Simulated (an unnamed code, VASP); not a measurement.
**Two plane-wave programs on Cd2TeO3**

```
Cd Te O
1.0
     3.84002    0.00000    0.00000
    -1.92001    3.32555    0.00000
     0.00000    0.00000    7.74657
Cd Te O
2 1 3
Direct
  0.00000 0.00000 0.32100
  0.00000 0.00000 0.67900
  0.33333 0.66667 0.00000
  0.33333 0.66667 0.50000
  0.66667 0.33333 0.00000
  0.66667 0.33333 0.50000
```

Change from the starting cell: species swapped into the Eu2Ge3Au type (P-6m2, No. 187).

Alike in both runs: functional PBE; k mesh 6 × 6 × 2; occupations gaussian, width 0.1 eV; no spin polarisation.

The unnamed code relaxed the structure, and its values are those at the end. VASP's run is a single point on that final structure, the one shown.

```csv
,VASP,unnamed code
version,VASP 6.6.1,unnamed code
potentials or method,"VASP PAW PBE potentials, release 64 (Cd, Te, O)","scalar-relativistic, plane waves, PAW"
plane-wave cutoff (eV),520,420
valence electrons in the cell,48,74
```

```csv
,VASP,unnamed code,unnamed code less VASP
gap on the k mesh at the Fermi level (eV),none,none,-
pressure (GPa),0.1,0.0,-0.12
rms of the force components (eV/Å),0.023,0.000,-0.0228
```

A gap of «none» marks a metal or a gap that the smearing closes. The functional is the same, so the differences come from potentials, cutoffs and numerics. VASP's potentials hold 48 valence electrons a cell and the unnamed code's 74, so a difference there can come from the potentials and not from the codes.

The k mesh is coarse, so the values compare programs but aren't converged. Spin-orbit coupling is off throughout.

Time and hardware:

|  | unnamed code | VASP |
| --- | --- | --- |
| wall time | 70 s | not given |
| run on | 1 thread | 1 core |
| processor | Intel Xeon at 2.7 GHz | Intel Xeon 8259CL |
| launch command | `dft run input.yaml --threads 1 --pin off --max-ram 2560MiB --backend cpu --events-out ev --progress --plain --runs-dir out` | `mpirun -np 1 vasp_std > vasp.out` |

Each time is that of a single run on a shared host, so it is rough. The unnamed code's time covers its whole relaxation, of 10 steps. The unnamed code was a development build.
